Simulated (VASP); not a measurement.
Wanted: the native input for a VASP 6.6.1 run.

```yaml
Task: electric field gradients
Functional: PBE
Potentials_or_basis: VASP PAW PBE potentials, release 64 (Mn_pv)
Cutoff: 520 eV
k_mesh: 14 × 14 × 14
Occupations: fermi-dirac, width 0.05 eV
Spin: collinear spin, ferromagnetic start
Starting_moments: "[4.0] μB"
Dipole_correction: no
Further_INCAR_settings: ALGO = Normal; EDIFF = 1e-08; NBANDS = 16
```

The structure of Mn lies in POSCAR:

```
Mn
1.0
    2.2876826683      0.0000000000      0.0000000000
    0.0000000000      2.2876826683      0.0000000000
    0.0000000000      0.0000000000      2.2876826683
Mn
1
Direct
    0.0000000000      0.0000000000      0.0000000000
```

One way to write it, as run:

INCAR

```
SYSTEM = Mn
PREC = Accurate
ENCUT = 520
EDIFF = 1E-8
ISMEAR = -1
SIGMA = 0.05
LREAL = .False.
LASPH = .True.
NELM = 150
ALGO = Normal
ISIF = 2
LWAVE = .False.
LCHARG = .False.
ISPIN = 2
MAGMOM = 4
LORBIT = 11
LMAXMIX = 4
GGA = PE
LEFG = .True.
NBANDS = 16
```

KPOINTS

```
Automatic mesh
0
Gamma
  14 14 14
  0 0 0
```

Potentials or basis: VASP PAW PBE potentials, release 64 (Mn_pv).

Run with:

```bash
$ cat potpaw_PBE.64/Mn_pv/POTCAR > POTCAR
$ mpirun -np 1 vasp_std > vasp.out
```

Results of the run:

```json
{
  "Pressure": "0.2 GPa",
  "Net moment": "0.47 μB per cell",
  "Site moments": "Mn +0.47 μB",
  "Valence electrons inside the program's atomic spheres": "Mn 11.99"
}
```

Caveat: without QUAD_EFG the Cq values of the log hold for a quadrupole moment of 1 mb, not for the nuclei; the moment fell far below its start of 4 μB, so a state of higher moment may lie lower in energy.

It took 20 s on 1 thread of Intel(R) Xeon(R) 6975P-C (Granite Rapids), on a shared host, peak memory 0.14 GiB.
